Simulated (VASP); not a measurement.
Set up this calculation in VASP 6.6.1, as the native input.

* Task: single point
* Functional: r2SCAN
* Potentials or basis: VASP PAW PBE potentials, release 64 (Sn_d, S, Te)
* Cutoff: 520 eV
* k mesh: 12 × 12 × 1
* Occupations: fermi-dirac, width 0.02 eV
* Spin: no spin polarisation
* Dipole correction: yes
* Further INCAR settings: ALGO = Normal; EDIFF = 1e-06; NBANDS = 20

SnTeS, a slab with vacuum:

```
CELL_PARAMETERS angstrom
3.65719 0.00000 0.00000
-1.82860 3.16722 0.00000
0.00000 0.00000 31.91156
ATOMIC_POSITIONS crystal
Sn 0.33333 0.66667 0.29085
S 0.66667 0.33333 0.33838
Te 0.66667 0.33333 0.21686
```

One way to write it, as run:

POSCAR

```
SnTeS
1.0
    3.6571900429      0.0000000000      0.0000000000
   -1.8285950215      3.1672194837      0.0000000000
    0.0000000000      0.0000000000     31.9115607292
Sn S Te
1 1 1
Direct
    0.3333333333      0.6666666667      0.2908478678
    0.6666666667      0.3333333333      0.3383757723
    0.6666666667      0.3333333333      0.2168647173
```

INCAR.step1

```
ALGO = Normal ; DIPOL = 0.5 0.5 0.282
EDIFF = 1E-4 ; ENCUT = 520
GGA = PE ; IDIPOL = 3
ISMEAR = -1 ; LASPH = T
LCHARG = F ; LDIPOL = T
LREAL = F ; LWAVE = T
NBANDS = 20 ; NELM = 80
PREC = Accurate ; SIGMA = 0.02
```

INCAR.step2

```
ALGO = Normal ; DIPOL = 0.5 0.5 0.282
EDIFF = 1E-6 ; ENCUT = 520
IDIPOL = 3 ; ISIF = 2
ISMEAR = -1 ; ISTART = 1
LASPH = T ; LCHARG = F
LDIPOL = T ; LMIXTAU = T
LREAL = F ; LWAVE = F
METAGGA = R2SCAN ; NBANDS = 20
NELM = 80 ; PREC = Accurate
SIGMA = 0.02
```

KPOINTS

```
k-points
0
Gamma
  12 12 1
```

Potentials or basis: VASP PAW PBE potentials, release 64 (Sn_d, S, Te).

Command:

```bash
$ cat potpaw_PBE.64/Sn_d/POTCAR potpaw_PBE.64/S/POTCAR potpaw_PBE.64/Te/POTCAR > POTCAR
$ cp INCAR.step1 INCAR
$ mpirun -np 1 vasp_std > vasp.out
$ cp INCAR.step2 INCAR
$ mpirun -np 1 vasp_std > vasp.out
```

It gave:

```json
{
 "Largest force": "0.005 eV/Å",
 "Band gap on the k mesh": "zero (bands 13 and 14 overlap by 1.92 eV)"
}
```

Caveat: the PAW data sets were made with another functional, which shifts forces and pressure a little; spin-orbit coupling is left out, which moves the levels of the heavy elements.

Run time: 11 min on 1 thread of Intel(R) Xeon(R) Platinum 8488C (Sapphire Rapids), with other jobs on the host, peak memory 0.58 GiB.
